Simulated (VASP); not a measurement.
A run of VASP 6.6.1:

INCAR

```
SYSTEM = LaYAu
PREC = Accurate ; ENCUT = 500
EDIFF = 1E-6 ; ISMEAR = 1
SIGMA = 0.011 ; LREAL = .FALSE.
LASPH = .TRUE. ; NELM = 200
ALGO = Normal ; ISIF = 2
LWAVE = .FALSE. ; LCHARG = .FALSE.
GGA = CA ; NBANDS = 42
GGA_COMPAT = .FALSE. ; LMAXMIX = 6
```

The input KPOINTS:

```
Automatic mesh
0
G
  6 6 3
  0 0 0
```

File POSCAR:

```
LaYAu
1.0
    4.9652872646      0.0000000000      0.0000000000
   -2.4826436323      4.3000649082      0.0000000000
    0.0000000000      0.0000000000      7.2508912133
La Au Y
2 2 2
Direct
    0.0000000000      0.0000000000      0.0193829193
    0.0000000000      0.0000000000      0.5193829193
    0.3333333333      0.6666666667      0.2330358063
    0.6666666667      0.3333333333      0.7330358063
    0.3333333333      0.6666666667      0.7844812744
    0.6666666667      0.3333333333      0.2844812744
```

Potentials or basis: VASP PAW LDA potentials, release 64 (La, Au, Y_sv).

Launch:

```sh
$ cat potpaw_LDA.64/La/POTCAR potpaw_LDA.64/Au/POTCAR potpaw_LDA.64/Y_sv/POTCAR > POTCAR
$ mpirun -np 1 vasp_std > vasp.out
```

Hardware: 1 thread of Intel Xeon 8481C, on a shared host.

Q: Estimate the wall time of this run.

A: Run time: 2.2 min on 1 thread of Intel Xeon 8481C, with other jobs on the host, peak memory 0.27 GiB. Counts: scf iterations 15, k points 14.
